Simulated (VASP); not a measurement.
A run of VASP 6.6.1 is set up as follows.

Contents of INCAR:

```
  PREC = Accurate
  ENCUT = 420
  EDIFF = 1E-6
  ISMEAR = 0
  SIGMA = 0.04
  LREAL = False
  LASPH = True
  NELM = 120
  ALGO = Normal
  ISIF = 2
  LWAVE = False
  LCHARG = False
  LDIPOL = True
  IDIPOL = 3
  DIPOL = 0.5 0.5 0.670
  GGA = PE
  NBANDS = 26
  GGA_COMPAT = False
  NELMDL = -8
```

The input KPOINTS:

```
regular mesh
0
Gamma
  6 6 1
```

File POSCAR:

```
BP
1.0
    0.0000000000      6.3764226927      0.0000000000
   -5.5221440372     -3.1882113464      0.0000000000
    0.0000000000      0.0000000000     21.4800000000
B P
4 4
Direct
    0.1666666667      0.3333333333      0.6699101268
    0.1666941962      0.8333404785      0.6699102475
    0.6666782519      0.3333288728      0.6699384399
    0.6666741599      0.8333131580      0.6699103282
    0.3333506701      0.1666750456      0.6698490586
    0.3333451344      0.6666623318      0.6699134919
    0.8333322315      0.1666552983      0.6698491067
    0.8333519888      0.6666564801      0.6698491520
```

Potentials or basis: VASP PAW PBE potentials, release 64 (B, P).

Command:

```sh
$ cat potpaw_PBE.64/B/POTCAR potpaw_PBE.64/P/POTCAR > POTCAR
$ mpirun -np 1 vasp_std > vasp.out
```

Q: Estimate the band gap on the k mesh.

A: 0.88 eV.

Q: Predict the largest force.

A: 0.005 eV/Å.

Forces in eV/Å, atoms in the order of the input:
```
B    0.001  0.001 -0.002
B    0.000 -0.001 -0.002
B    0.000  0.000 -0.005
B   -0.001  0.000 -0.002
P    0.000 -0.001  0.003
P    0.000  0.000  0.001
P    0.001  0.001  0.003
P   -0.001  0.000  0.003
```

The PBE single point behind this (8 atoms in its input) took 3.8 min on one MPI rank of Intel Xeon (Emerald Rapids). The host was shared, so the time is rough.
